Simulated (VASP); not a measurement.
Write the native input for VASP 6.6.1 that does the following.

```
Task                   : relaxation of cell and atoms
Functional             : PBE
Potentials or basis    : VASP PAW PBE potentials, release 64 (Ga_d, B, As)
Cutoff                 : 600 eV
k mesh                 : 6 × 6 × 14
Occupations            : gaussian, width 0.1 eV
Spin                   : no spin polarisation
Dipole correction      : no
Further INCAR settings : ALGO = Normal; EDIFF = 1e-07; IBRION = 2; EDIFFG = -0.01; NSW = 100; ISIF = 3
```

The structure of Ga3B2As lies in POSCAR:

```
Ga3B2As
1.0
    6.4330981507      0.0000000000      0.0000000000
   -3.2165490753      5.5712264235      0.0000000000
    0.0000000000      0.0000000000      2.6316985378
Ga B As
3 2 1
Direct
    0.5000000000      0.5000000000      0.5000000000
    0.5000000000      0.0000000000      0.5000000000
    0.0000000000      0.5000000000      0.5000000000
    0.6666666667      0.3333333333      0.0000000000
    0.3333333333      0.6666666667      0.0000000000
    0.0000000000      0.0000000000      0.0000000000
```

The cell was generated, and may not be a known phase.

The input as run:

INCAR

```
SYSTEM = Ga3B2As
  PREC = Accurate
  ENCUT = 600
  EDIFF = 1E-7
  ISMEAR = 0
  SIGMA = 0.1
  LREAL = .FALSE.
  LASPH = .TRUE.
  NELM = 80
  ALGO = Normal
  ISIF = 3
  LWAVE = .FALSE.
  LCHARG = .FALSE.
  GGA = PE
  IBRION = 2
  NSW = 100
  EDIFFG = -0.01
```

KPOINTS

```
Automatic mesh
0
G
  6 6 14
  0 0 0
```

Potentials or basis: VASP PAW PBE potentials, release 64 (Ga_d, B, As).

Command:

```bash
$ cat potpaw_PBE.64/Ga_d/POTCAR potpaw_PBE.64/B/POTCAR potpaw_PBE.64/As/POTCAR > POTCAR
$ mpirun -np 1 vasp_std > vasp.out
```

It gave:

```json
{"Relaxed volume": "15.56 Å³/atom", "Relaxed cell": "a = 6.289 Å, b = 6.289 Å, c = 2.725 Å, α = 90.00°, β = 90.00°, γ = 120.00°", "Space group after relaxing (to 0.1 Å)": "P6/mmm (No. 191)", "Energy gained by relaxing": "15.8 meV/atom", "Ionic steps": "8", "Pressure after relaxing": "0.0 GPa", "Band gap on the k mesh": "zero (bands 25 and 26 overlap by 3.95 eV)"}
```

It took 17 min on 1 thread of Intel(R) Xeon(R) Platinum 8488C (Sapphire Rapids), on a shared host, peak memory 0.39 GiB.
